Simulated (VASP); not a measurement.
Write the native input for VASP 6.6.1 that does the following.

```yaml
Task: single point
Functional: LDA
Potentials_or_basis: VASP PAW LDA potentials, release 64 (B, N)
Cutoff: 520 eV
k_mesh: 9 × 9 × 1
Occupations: gaussian, width 0.1 eV
Spin: no spin polarisation
Dipole_correction: yes
Further_INCAR_settings: ALGO = Normal; EDIFF = 1e-06; NBANDS = 11; NELMDL = -8
```

The structure of BN lies in POSCAR:

```
BN
1.0
    2.4875806840      0.0000000000      0.0000000000
   -1.2437903420      2.1543080663      0.0000000000
    0.0000000000      0.0000000000     28.0000000000
B N
1 1
Direct
    0.3333333333      0.6666666667      0.4999999937
    0.6666666667      0.3333333333      0.5000000063
```

The input as run:

INCAR

```
SYSTEM = BN
PREC     = Accurate       ! precision mode
ENCUT    = 520            ! plane-wave cutoff, eV
EDIFF    = 1E-6           ! SCF threshold, eV
ISMEAR   = 0              ! smearing method
SIGMA    = 0.1            ! smearing width, eV
LREAL    = .FALSE.        ! projectors in reciprocal space
LASPH    = .TRUE.         ! aspherical terms in the spheres
NELM     = 120            ! most SCF steps
ALGO     = Normal         ! electronic algorithm
ISIF     = 2              ! what is computed and relaxed
LWAVE    = .FALSE.        ! write WAVECAR
LCHARG   = .FALSE.        ! write CHGCAR
LDIPOL   = .TRUE.       
IDIPOL   = 3            
DIPOL    = 0.5 0.5 0.500
NBANDS   = 11             ! bands
GGA_COMPAT= .FALSE.      
NELMDL   = -8
```

KPOINTS

```
Automatic mesh
0
G
  9 9 1
  0 0 0
```

Potentials or basis: VASP PAW LDA potentials, release 64 (B, N).

Command:

```bash
$ cat potpaw_LDA.64/B/POTCAR potpaw_LDA.64/N/POTCAR > POTCAR
$ mpirun -np 1 vasp_std > vasp.out
```

Results of the run:

```
Band gap on the k mesh : 4.60 eV, direct
```

Run time: 20 s on 1 thread of AMD EPYC 9R45 96-Core Processor (Zen 5) (shared host), peak memory 0.18 GiB.
